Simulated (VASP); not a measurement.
# C (Fd-3m) in VASP: single point with PBE

Aim: the single point of C with PBE.

Program: VASP 6.6.1. These are calculated values, not measurements. Logs are shortened: lines on timing, memory, paths and dates and some standing lists are left out, and cuts for length are marked.

## 1. The cell of the first run

The structure is cubic, space group Fd-3m (No. 227). The conventional cell has a = 3.572 Å, b = 3.572 Å, c = 3.572 Å, α = 90.00°, β = 90.00°, γ = 90.00°. C (site symmetry -43m) has 4 C at 1.55 Å within 2.1 Å.

## 2. Single point, PBE

Contents of INCAR:

```
PREC = Accurate
ENCUT = 600
EDIFF = 1E-6
ISMEAR = 0
SIGMA = 0.02
LREAL = F
LASPH = T
NELM = 120
ALGO = Normal
ISIF = 2
LWAVE = F
LCHARG = T
GGA = PE
LELF = T
LVHAR = T
NBANDS = 11
GGA_COMPAT = F
```

Contents of KPOINTS:

```
Automatic mesh
0
Gamma
  12 12 12
```

Contents of POSCAR:

```
C
1.0
    0.0000000000      1.7858130187      1.7858130187
    1.7858130187      0.0000000000      1.7858130187
    1.7858130187      1.7858130187      0.0000000000
C
2
Direct
    0.0000000000      0.0000000000      0.0000000000
    0.2500000000      0.2500000000      0.2500000000
```

Potentials or basis: VASP PAW PBE potentials, release 64 (C).

The run is started by

```bash
$ cat potpaw_PBE.64/C/POTCAR > POTCAR
$ mpirun -np 1 vasp_std > vasp.out
```

OUTCAR:

```text
PREC = Accurate
   ENCUT = 600
   EDIFF = 1E-6
   ISMEAR = 0
   LREAL = F
   LASPH = T
   NELM = 120
   ISIF = 2
   GGA = PE

 ion  position               nearest neighbor table
   1  0.000  0.000  0.000-   2 1.55   2 1.55   2 1.55   2 1.55
   2  0.250  0.250  0.250-   1 1.55   1 1.55   1 1.55   1 1.55

  LATTYP: Found a face centered cubic cell.
 ALAT       =     3.5716260374

  Lattice vectors:

 A1 = (   0.0000000000,   1.7858130187,   1.7858130187)
 A2 = (   1.7858130187,   0.0000000000,   1.7858130187)
 A3 = (   1.7858130187,   1.7858130187,   0.0000000000)

Analysis of symmetry for initial positions (statically):
=====================================================================
 Subroutine PRICEL returns:
 Original cell was already a primitive cell.

 Routine SETGRP: Setting up the symmetry group for a
 face centered cubic supercell.

 Subroutine GETGRP returns: Found 48 space group operations
 (whereof 24 operations were pure point group operations)
 out of a pool of 48 trial point group operations.

The static configuration has the point symmetry T_d .
 The point group associated with its full space group is O_h .

Analysis of symmetry for dynamics (positions and initial velocities):
=====================================================================
 Subroutine PRICEL returns:
 Original cell was already a primitive cell.

 Routine SETGRP: Setting up the symmetry group for a
 face centered cubic supercell.

 Subroutine GETGRP returns: Found 48 space group operations
 (whereof 24 operations were pure point group operations)
 out of a pool of 48 trial point group operations.

The dynamic configuration has the point symmetry T_d .
 The point group associated with its full space group is O_h .

 Subroutine INISYM returns: Found 48 space group operations
 (whereof 24 operations are pure point group operations),
 and found     1 'primitive' translations

----------------------------------------------------------------------------------------

                                     Primitive cell

  volume of cell :      11.3904

  direct lattice vectors                    reciprocal lattice vectors
     0.000000000  1.785813019  1.785813019    -0.279984520  0.279984520  0.279984520
     1.785813019  0.000000000  1.785813019     0.279984520 -0.279984520  0.279984520
     1.785813019  1.785813019  0.000000000     0.279984520  0.279984520 -0.279984520

  length of vectors
     2.525520991  2.525520991  2.525520991     0.484947413  0.484947413  0.484947413

  position of ions in fractional coordinates (direct lattice)
     0.000000000  0.000000000  0.000000000
     0.250000000  0.250000000  0.250000000

[... 87 lines left out ...]
   NELECT =       8.0000    total number of electrons
   NUPDOWN=      -1.0000    fix difference up-down
   EMIN   =  10.00;   EMAX   =-10.00  energy-range for DOS
   EFERMI =   0.00;   METHOD = LEGACY
   ISMEAR =     0;   SIGMA  =   0.02  broadening in eV -4-tet -1-fermi 0-gaus
   EFERMI_NEDOS =   21; number of points for ismear=-14 and -15
   IALGO  =     38    algorithm
   IMIX   =      4    mixing-type and parameters
     AMIX     =   0.40;   BMIX     =  1.00
     AMIX_MAG =   1.60;   BMIX_MAG =  1.00
  volume/ion in A,a.u.               =       5.70        38.43
  Fermi-wavevector in a.u.,A,eV,Ry     =   1.455209  2.749947 28.812168  2.117635
  Thomas-Fermi vector in A             =   2.572271
   LORBIT       =      0    0 simple, 1 ext, 2 COOP (PROOUT), +10 PAW based schemes
   GGA     = PE    functional components
   LHFCALC =     F    Hartree Fock is set to
   AEXX    =    0.0000 exact exchange contribution
   IVDW    =     0    specifies the selected vdW correction
   LEPSILON=     F    determine dielectric tensor
   LRPA    =     F    only Hartree local field effects (RPA)
 non-spin polarized calculation
 Gauss-broadening in eV      SIGMA  =   0.02
  energy-cutoff  :      600.00
  volume of cell :       11.39
 maximum number of plane-waves:       392
   NGX =  9   NGY =  9   NGZ =  9

 number of electron       7.9999999 magnetization

 Free energy of the ion-electron system (eV)
  ---------------------------------------------------
  ext. energy  EPLUGINS =         0.00000000
  ---------------------------------------------------
  free energy    TOTEN  =       -18.19049240 eV

  energy without entropy =      -18.19049240  energy(sigma->0) =      -18.19049240

 E-fermi :   9.7724     XC(G=0): -13.2301

 val. band max:        9.6691915917   @ k =   0.0000   0.0000   0.0000
 cond. band min:      13.8133497721   @ k =   0.3333   0.3333   0.0000
 fundamental gap:      4.1441581804
 Fermi energy:         9.7724279005

 k-point     1 :       0.0000    0.0000    0.0000
  band No.  band energies     occupation
      1     -11.7521      2.00000
      2       9.6692      2.00000
      3       9.6692      2.00000
      4       9.6692      2.00000
      5      15.2481      0.00000
      6      15.2481      0.00000
      7      15.2481      0.00000
      8      22.9065      0.00000
      9      28.9118      0.00000
     10      36.1603      0.00000
     11      36.1603      0.00000
[... 309 lines left out ...]
 k-point    24 :      -0.4167    0.1667    0.0000
  band No.  band energies     occupation
      1      -5.5930      2.00000
      2      -2.8188      2.00000
      3       4.2124      2.00000
      4       6.0957      2.00000
      5      17.1879      0.00000
      6      19.8726      0.00000
      7      20.8207      0.00000
      8      25.0580      0.00000
      9      29.0670      0.00000
     10      33.8099      0.00000
     11      34.1576      0.00000

 [... further k-points ...]

------------------------ aborting loop because EDIFF is reached ----------------------------------------

  FORCE on cell =-STRESS in cart. coord.  units (eV):
  Direction    XX          YY          ZZ          XY          YZ          ZX
  --------------------------------------------------------------------------------------
  -------------------------------------------------------------------------------------
  Total       -0.0016048     -0.0016048     -0.0016048      0.0000000     -0.0000000     -0.0000000
  in kB       -0.2257365     -0.2257365     -0.2257365      0.0000000     -0.0000000     -0.0000000
  external PRESSURE =      -0.2257365 kB  Pullay stress =       0.0000000 kB

 VOLUME and BASIS-vectors are now :
 -----------------------------------------------------------------------------
  energy-cutoff  :      600.00
  volume of cell :       11.39
      direct lattice vectors                 reciprocal lattice vectors
     0.000000000  1.785813019  1.785813019    -0.279984520  0.279984520  0.279984520
     1.785813019  0.000000000  1.785813019     0.279984520 -0.279984520  0.279984520
     1.785813019  1.785813019  0.000000000     0.279984520  0.279984520 -0.279984520

 POSITION                                       TOTAL-FORCE (eV/Angst)
 -----------------------------------------------------------------------------------
      0.00000      0.00000      0.00000        -0.000000     -0.000000     -0.000000
      0.89291      0.89291      0.89291         0.000000      0.000000      0.000000
 -----------------------------------------------------------------------------------
    total drift:                                0.000000      0.000000      0.000000

  FREE ENERGIE OF THE ION-ELECTRON SYSTEM (eV)
  ---------------------------------------------------
  free  energy   TOTEN  =       -18.1904924006 eV

  energy  without entropy=      -18.1904924006  energy(sigma->0) =      -18.19049240
```

OSZICAR:

```text
N       E                     dE             d eps       ncg     rms          rms(c)
DAV:   1     0.270179704703E+01    0.27018E+01   -0.53026E+03  1632   0.814E+02
DAV:   2    -0.183615739368E+02   -0.21063E+02   -0.20000E+02  2072   0.129E+02
DAV:   3    -0.188193092464E+02   -0.45774E+00   -0.45644E+00  1881   0.145E+01
DAV:   4    -0.188201860721E+02   -0.87683E-03   -0.87681E-03  1665   0.764E-01
DAV:   5    -0.188201871171E+02   -0.10451E-05   -0.10451E-05  1832   0.264E-02    0.550E+00
DAV:   6    -0.183476738251E+02    0.47251E+00   -0.24630E-01  1629   0.350E+00    0.328E+00
DAV:   7    -0.181886249830E+02    0.15905E+00   -0.30232E-01  1683   0.392E+00    0.743E-01
DAV:   8    -0.181904316430E+02   -0.18067E-02   -0.86575E-03  1656   0.696E-01    0.436E-02
DAV:   9    -0.181904717329E+02   -0.40090E-04   -0.62231E-05  1864   0.638E-02    0.242E-02
DAV:  10    -0.181904923312E+02   -0.20598E-04   -0.15692E-05  1680   0.349E-02    0.522E-03
DAV:  11    -0.181904924006E+02   -0.69427E-07   -0.25076E-07  1414   0.460E-03
   1 F= -.18190492E+02 E0= -.18190492E+02  d E =-.525314E-16
```

Wall time 5.6 s (1 thread of Intel Xeon 8481C, shared host); peak memory 0.12 GiB.

What came out:

| Property | Result |
| --- | --- |
| Free energy | -18.1905 eV |
| Pressure | 0.0 GPa |
| Band gap on the k mesh | 4.14 eV (least direct gap 5.58 eV) |

A k mesh can miss the band edges.
